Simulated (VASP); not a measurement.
# RuW9 (vh.c) in VASP: single point with PBE

Aim: the single point of RuW9 (vh.c) with PBE.

All numbers are computed with VASP 6.6.1; they aren't measurements. Logs are shortened: lines on timing, memory, paths and dates and some standing lists are left out, and cuts for length are marked.

### 1 The cell of the first run

The cell holds a slab with vacuum, 10 atoms: a = 3.184 Å, b = 4.502 Å, c = 21.005 Å, α = 90.00°, β = 90.00°, γ = 90.00°.

### 2 Single point, PBE

File INCAR:

```
SYSTEM = RuW9
ALGO = Normal
DIPOL = 0.5 0.5 0.500
EDIFF = 1E-6
ENCUT = 520
GGA = PE
IDIPOL = 3
ISIF = 2
ISMEAR = 1
LASPH = .True.
LCHARG = .True.
LDIPOL = .True.
LELF = .True.
LREAL = .False.
LVACPOTAV = .True.
LVHAR = .True.
LWAVE = .False.
NBANDS = 81
NELM = 100
PREC = Accurate
SIGMA = 0.1
```

File KPOINTS:

```
k-points
0
Gamma
  12 8 1
  0 0 0
```

File POSCAR:

```
RuW9
1.0
    1.8380611613      2.5994110585      0.0000000000
   -3.6761224225      2.5994110577      0.0000000000
    0.0000000000      0.0000000000     21.0045782262
W Ru
9 1
Direct
    0.0000000000      0.0000000000      0.2916296649
    0.5000000000      0.5000000000      0.2913927985
    0.5000000000      1.0000000000      0.3911994541
    1.0000000000      0.5000000000      0.3960156431
    0.5000000000      0.5000000000      0.5000015658
    0.5000000000      1.0000000000      0.6088030467
    0.0000000000      0.5000000000      0.6039873594
    0.0000000000      1.0000000000      0.7083732169
    0.5000000000      0.5000000000      0.7086100079
    0.0000000000      1.0000000000      0.5000016776
```

Potentials or basis: VASP PAW PBE potentials, release 64 (W_sv, Ru_pv).

Launch:

```
cat potpaw_PBE.64/W_sv/POTCAR potpaw_PBE.64/Ru_pv/POTCAR > POTCAR
mpirun -np 1 vasp_std > vasp.out
```

OUTCAR:

```text
SYSTEM = RuW9
   EDIFF = 1E-6
   ENCUT = 520
   GGA = PE
   ISIF = 2
   ISMEAR = 1
   LASPH = .True.
   LREAL = .False.
   NELM = 100
   PREC = Accurate

 ion  position               nearest neighbor table
   1  0.000  0.000  0.292-   3 2.63   3 2.63   2 2.76   2 2.76   2 2.76   2 2.76   4 3.14   4 3.14

   2  0.500  0.500  0.291-   4 2.71   4 2.71   1 2.76   1 2.76   1 2.76   1 2.76   3 3.08   3 3.08

   3  0.500  0.000  0.391-   1 2.63   1 2.63   4 2.76   4 2.76   4 2.76   4 2.76  10 2.79  10 2.79
                             2 3.08   2 3.08   5 3.21   5 3.21
   4  0.000  0.500  0.396-   5 2.70   5 2.70   2 2.71   2 2.71   3 2.76   3 2.76   3 2.76   3 2.76
                            10 3.14  10 3.14   1 3.14   1 3.14
   5  0.500  0.500  0.500-   7 2.70   7 2.70   4 2.70   4 2.70  10 2.76  10 2.76  10 2.76  10 2.76
                             6 3.21   6 3.21   3 3.21   3 3.21
   6  0.500  0.000  0.609-   8 2.63   8 2.63   7 2.76   7 2.76   7 2.76   7 2.76  10 2.79  10 2.79
                             9 3.08   9 3.08   5 3.21   5 3.21
   7  0.000  0.500  0.604-   5 2.70   5 2.70   9 2.71   9 2.71   6 2.76   6 2.76   6 2.76   6 2.76
                            10 3.14  10 3.14   8 3.14   8 3.14
   8  0.000  0.000  0.708-   6 2.63   6 2.63   9 2.76   9 2.76   9 2.76   9 2.76   7 3.14   7 3.14

   9  0.500  0.500  0.709-   7 2.71   7 2.71   8 2.76   8 2.76   8 2.76   8 2.76   6 3.08   6 3.08

  10  0.000  0.000  0.500-   5 2.76   5 2.76   5 2.76   5 2.76   6 2.79   6 2.79   3 2.79   3 2.79
                             7 3.14   7 3.14   4 3.14   4 3.14

  LATTYP: Found a simple orthorhombic cell.
 ALAT       =     3.1836153480
 B/A-ratio  =     1.4142135814
 C/A-ratio  =     6.5977123272

  Lattice vectors:

 A1 = (   1.8380611613,   2.5994110585,   0.0000000000)
 A2 = (  -3.6761224225,   2.5994110577,   0.0000000000)
 A3 = (   0.0000000000,   0.0000000000,  21.0045782262)

Analysis of symmetry for initial positions (statically):
=====================================================================
 Subroutine PRICEL returns:
 Original cell was already a primitive cell.

 Routine SETGRP: Setting up the symmetry group for a
 simple orthorhombic supercell.

 Subroutine GETGRP returns: Found  8 space group operations
 (whereof  8 operations were pure point group operations)
 out of a pool of  8 trial point group operations.

The static configuration has the point symmetry D_2h.

Analysis of symmetry for dynamics (positions and initial velocities):
=====================================================================
 Subroutine PRICEL returns:
 Original cell was already a primitive cell.

 Routine SETGRP: Setting up the symmetry group for a
 simple orthorhombic supercell.

 Subroutine GETGRP returns: Found  8 space group operations
 (whereof  8 operations were pure point group operations)
 out of a pool of  8 trial point group operations.

The dynamic configuration has the point symmetry D_2h.

 Subroutine INISYM returns: Found  8 space group operations
 (whereof  8 operations are pure point group operations),
 and found     1 'primitive' translations

----------------------------------------------------------------------------------------

                                     Primitive cell

  volume of cell :     301.0718

  direct lattice vectors                    reciprocal lattice vectors
     1.838061161  2.599411058  0.000000000     0.181350509  0.256468353  0.000000000
    -3.676122423  2.599411058  0.000000000    -0.181350509  0.128234173  0.000000000
     0.000000000  0.000000000 21.004578226     0.000000000  0.000000000  0.047608668

  length of vectors
     3.183615348  4.502312063 21.004578226     0.314108298  0.222108105  0.047608668

  position of ions in fractional coordinates (direct lattice)
     0.000000000  0.000000000  0.291629665
     0.500000000  0.500000000  0.291392798
     0.500000000  1.000000000  0.391199454
     1.000000000  0.500000000  0.396015643
     0.500000000  0.500000000  0.500001566
     0.500000000  1.000000000  0.608803047
     1.000000000  0.500000000  0.603987359
     0.000000000  0.000000000  0.708373217
     0.500000000  0.500000000  0.708610008
     0.000000000  0.000000000  0.500001678

  ion indices of the primitive-cell ions
   primitive index   ion index
                 1           1
                 2           2
                 3           3
                 4           4
                 5           5
                 6           6
                 7           7
                 8           8
                 9           9
                10          10

----------------------------------------------------------------------------------------

 KPOINTS: k-points

Automatic generation of k-mesh.
 Grid dimensions read from file:
 generate k-points for:   12    8    1

 Generating k-lattice:

  Cartesian coordinates                     Fractional coordinates (reciprocal lattice)
     0.015112542  0.021372363  0.000000000     0.083333333 -0.000000000  0.000000000
    -0.022668814  0.016029272  0.000000000    -0.000000000  0.125000000  0.000000000
     0.000000000  0.000000000  0.047608668     0.000000000  0.000000000  1.000000000

  Length of vectors
     0.026175692  0.027763513  0.047608668

  Shift w.r.t. Gamma in fractional coordinates (k-lattice)
     0.000000000  0.000000000  0.000000000

 Subroutine IBZKPT returns following result:
 ===========================================

 Found     35 irreducible k-points:

 Following reciprocal coordinates:
            Coordinates               Weight
  0.000000  0.000000  0.000000      1.000000
  0.083333  0.000000  0.000000      2.000000
  0.166667  0.000000  0.000000      2.000000
  0.250000  0.000000  0.000000      2.000000
  0.333333  0.000000  0.000000      2.000000
  0.416667  0.000000  0.000000      2.000000
[... 16 lines left out ...]
  0.083333  0.375000  0.000000      4.000000
  0.166667  0.375000  0.000000      4.000000
 [... further k-points ...]
   k-points           NKPTS =     35   k-points in BZ     NKDIM =     35   number of bands    NBANDS=     81
   number of dos      NEDOS =    301   number of ions     NIONS =     10
   total plane-waves  NPLWV = 138240
   dimension x,y,z NGX =    24 NGY =   36 NGZ =  160
   dimension x,y,z NGXF=    48 NGYF=   72 NGZF=  320
   ions per type =               9   1
   NGX,Y,Z   is equivalent  to a cutoff of  12.53, 13.29, 12.66 a.u.
   NGXF,Y,Z  is equivalent  to a cutoff of  25.07, 26.59, 25.33 a.u.
 SYSTEM =  RuW9
   PREC   = accura    normal or accurate (medium, high low for compatibility)
   ISTART =      0    job   : 0-new  1-cont  2-samecut
   ICHARG =      2    charge: 1-file 2-atom 10-const
   ISPIN  =      1    spin polarized calculation?
   LNONCOLLINEAR =      F non collinear calculations
   LSORBIT =      F    spin-orbit coupling
   LASPH  =      T    aspherical Exc in radial PAW
   ENCUT  =  520.0 eV  38.22 Ry    6.18 a.u.   5.92  8.37 39.05*2*pi/ulx,y,z
   NELM   =    100;   NELMIN=  2; NELMDL= -5     # of ELM steps
   EDIFF  = 0.1E-05   stopping-criterion for ELM
   LREAL  =      F    real-space projection
   EDIFFG = 0.1E-04   stopping-criterion for IOM
   NSW    =      0    number of steps for IOM
   IBRION =     -1    ionic relax: 0-MD 1-quasi-New 2-CG
   NFREE  =      0    steps in history (QN), initial steepest desc. (CG)
   ISIF   =      2    stress and relaxation
   ISYM   =      2    0-nonsym 1-usesym 2-fastsym
   POTIM  = 0.5000    time-step for ionic-motion
   TEBEG  =    0.0;   TEEND  =   0.0 temperature during run
   PSTRESS=    0.0 pullay stress
   NELECT =     140.0000    total number of electrons
   NUPDOWN=      -1.0000    fix difference up-down
   EMIN   =  10.00;   EMAX   =-10.00  energy-range for DOS
   EFERMI =   0.00;   METHOD = LEGACY
   ISMEAR =     1;   SIGMA  =   0.10  broadening in eV -4-tet -1-fermi 0-gaus
   EFERMI_NEDOS =   21; number of points for ismear=-14 and -15
   IALGO  =     38    algorithm
   IMIX   =      4    mixing-type and parameters
     AMIX     =   0.40;   BMIX     =  1.00
     AMIX_MAG =   1.60;   BMIX_MAG =  1.00
  volume/ion in A,a.u.               =      30.11       203.17
  Fermi-wavevector in a.u.,A,eV,Ry     =   1.268316  2.396770 21.886677  1.608625
  Thomas-Fermi vector in A             =   2.401417
   LORBIT       =      0    0 simple, 1 ext, 2 COOP (PROOUT), +10 PAW based schemes
   GGA     = PE    functional components
   LHFCALC =     F    Hartree Fock is set to
   AEXX    =    0.0000 exact exchange contribution
   IVDW    =     0    specifies the selected vdW correction
   LEPSILON=     F    determine dielectric tensor
   LRPA    =     F    only Hartree local field effects (RPA)
 non-spin polarized calculation
 Methfessel and Paxton  Order N= 1 SIGMA  =   0.10
  energy-cutoff  :      520.00
  volume of cell :      301.07
 maximum number of plane-waves:      8184
 NGX is ok and might be reduce to    24
   NGX = 11   NGY = 17   NGZ = 79

 number of electron     139.9999975 magnetization

 dipolmoment           0.000000      0.000000     -0.002902 electrons x Angstroem

 Free energy of the ion-electron system (eV)
  ---------------------------------------------------
  ext. energy  EPLUGINS =         0.00000000
  ---------------------------------------------------
  free energy    TOTEN  =      -119.28219514 eV

  energy without entropy =     -119.28244325  energy(sigma->0) =     -119.28227784

 E-fermi :   3.7991     XC(G=0):  -8.1466

 val. band max:        3.7930406721   @ k =   0.0000   0.2500   0.0000
 cond. band min:       3.8146030038   @ k =   0.0000   0.1250   0.0000
 fundamental gap:      0.0215623316
 Fermi energy:         3.7991238471

 k-point     1 :       0.0000    0.0000    0.0000
  band No.  band energies     occupation
      1     -70.6233      2.00000
      2     -70.4531      2.00000
      3     -70.4375      2.00000
      4     -70.2883      2.00000
      5     -70.2721      2.00000
      6     -70.1662      2.00000
[... 2005 lines left out ...]
     80       5.2740     -0.00000
     81       5.3374     -0.00000

 [... further k-points ...]

------------------------ aborting loop because EDIFF is reached ----------------------------------------

  FORCE on cell =-STRESS in cart. coord.  units (eV):
  Direction    XX          YY          ZZ          XY          YZ          ZX
  --------------------------------------------------------------------------------------
  -------------------------------------------------------------------------------------
  Total       -6.6404151     -7.7341860      0.3773470     -1.5468256      0.0000000      0.0000000
  in kB      -35.3374870    -41.1580745      2.0080815     -8.2315534      0.0000000      0.0000000
  external PRESSURE =     -24.8291600 kB  Pullay stress =       0.0000000 kB

 VOLUME and BASIS-vectors are now :
 -----------------------------------------------------------------------------
  energy-cutoff  :      520.00
  volume of cell :      301.07
      direct lattice vectors                 reciprocal lattice vectors
     1.838061161  2.599411058  0.000000000     0.181350509  0.256468353  0.000000000
    -3.676122423  2.599411058  0.000000000    -0.181350509  0.128234173  0.000000000
     0.000000000  0.000000000 21.004578226     0.000000000  0.000000000  0.047608668

 POSITION                                       TOTAL-FORCE (eV/Angst)
 -----------------------------------------------------------------------------------
      0.00000      0.00000      6.12556        -0.000000     -0.000000     -0.037949
     -0.91903      2.59941      6.12058         0.000000     -0.000000     -0.027568
      0.91903      1.29971      8.21698         0.000000      0.000000      0.020576
     -1.83806      1.29971      8.31814        -0.000000      0.000000     -0.006975
     -0.91903      2.59941     10.50232        -0.000000     -0.000000      0.000000
      0.91903      1.29971     12.78765         0.000000      0.000000     -0.020576
     -1.83806      1.29971     12.68650         0.000000     -0.000000      0.006975
      0.00000      0.00000     14.87908        -0.000000     -0.000000      0.037949
     -0.91903      2.59941     14.88405        -0.000000     -0.000000      0.027568
      0.00000      0.00000     10.50232        -0.000000      0.000000      0.000000
 -----------------------------------------------------------------------------------
    total drift:                                0.000000      0.000000     -0.755929

  FREE ENERGIE OF THE ION-ELECTRON SYSTEM (eV)
  ---------------------------------------------------
  free  energy   TOTEN  =      -119.2821951397 eV

  energy  without entropy=     -119.2824432491  energy(sigma->0) =     -119.28227784

 vacuum level on the upper side and lower side of the slab         8.596         8.633
```

Wall time 17 min (1 thread of Intel Xeon 6975P-C (Granite Rapids), shared host); peak memory 0.75 GiB.

Results:

| Quantity | Value |
| --- | --- |
| Free energy | -119.2822 eV |
| Largest force | 0.038 eV/Å |
| Band gap on the k mesh | zero (band 70 reaches 4.79 eV, above the bottom of band 71 at 3.13 eV) |

Forces on the atoms (eV/Å):
```
W    0.000  0.000 -0.038
W    0.000  0.000 -0.028
W    0.000  0.000  0.021
W    0.000  0.000 -0.007
W    0.000  0.000  0.000
W    0.000  0.000 -0.021
W    0.000  0.000  0.007
W    0.000  0.000  0.038
W    0.000  0.000  0.028
Ru   0.000  0.000  0.000
```

Caveat: spin-orbit coupling is left out, which moves the levels of the heavy elements.
